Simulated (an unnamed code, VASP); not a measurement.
## Two plane-wave programs on SiGe

File INCAR:

```
SYSTEM = SiGe
PREC = Accurate
ENCUT = 520
EDIFF = 1E-6
ISMEAR = 0
SIGMA = 0.03
LREAL = .False.
LASPH = .True.
NELM = 100
ALGO = Normal
ISIF = 2
LWAVE = .False.
LCHARG = .True.
GGA = CA
LELF = .True.
LVHAR = .True.
NBANDS = 26
```

KPOINTS

```
regular mesh
0
Gamma
  12 12 6
  0 0 0
```

File POSCAR:

```
SiGe
1.0
    3.9035908171      0.0000000000      0.0000000000
   -1.9517954085      3.3806088136      0.0000000000
    0.0000000000      0.0000000000      6.4510978499
Si Ge
2 2
Direct
    0.6666666667      0.3333333333      0.8745031008
    0.3333333333      0.6666666667      0.3745031008
    0.6666666667      0.3333333333      0.5239526465
    0.3333333333      0.6666666667      0.0239526465
```

Input for the unnamed code:

```yaml
crystal:
  lattice:
    - [3.9035908171, 0.0, 0.0]
    - [-1.9517954085, 3.3806088136, 0.0]
    - [0.0, 0.0, 6.4510978499]
  atoms:
    - { symbol: Si, position: [0.6666666667, 0.3333333333, 0.8745031008] }
    - { symbol: Si, position: [0.3333333333, 0.6666666667, 0.3745031008] }
    - { symbol: Ge, position: [0.6666666667, 0.3333333333, 0.5239526465] }
    - { symbol: Ge, position: [0.3333333333, 0.6666666667, 0.0239526465] }
basis:
  ecutwfc: 420
kpoints:
  mp_grid: { grid: [12, 12, 6] }
hamiltonian:
  xc: lda
  pseudopotentials: { kind: paw, paw: { folder: soft_1 } }
scf:
  occupations: { method: gaussian, width: 0.03 }
output:
  forces: true
  stress: true
  eigenvalues: true
```

Alike in both runs: task single point; functional LDA; k mesh 12 × 12 × 6; occupations gaussian, width 0.03 eV; no spin polarisation.

```csv
,VASP,unnamed code
version,VASP 6.6.1,unnamed code
potentials or method,"VASP PAW LDA potentials, release 64 (Si, Ge_d), cutoff 520 eV","scalar-relativistic, plane waves, PAW"
valence electrons in the cell,36,36
```

The unnamed code gave:

```
gap on the k mesh at the Fermi level (eV)                     : none
pressure (GPa)                                                : -1.5
traceless stress, the component that is largest in VASP (GPa) : 6.43
rms of the force components (eV/Å)                            : 1.244
```

Which values does VASP return?

gap on the k mesh at the Fermi level (eV): none; pressure (GPa): -1.4; traceless stress, the component that is largest in VASP (GPa): 6.45; rms of the force components (eV/Å): 1.246.

LDA's correlation is that of Perdew and Zunger in VASP and of Perdew and Wang (1992) in the unnamed code. Atom by atom the forces differ by 0.001 eV/Å (rms over components). A gap of «none» marks a metal or a gap that the smearing closes.

Run times:

- unnamed code: 23 s of wall time on 1 thread of an Arm Neoverse N1, started by `dft run input.yaml --threads 1 --pin off --max-ram 2048MiB --backend cpu --events-out ev --progress --plain --runs-dir out`.

Each run was timed once on a host shared with other jobs, which can slow it. A run may also have computed things that aren't shown. The unnamed code was a development build.
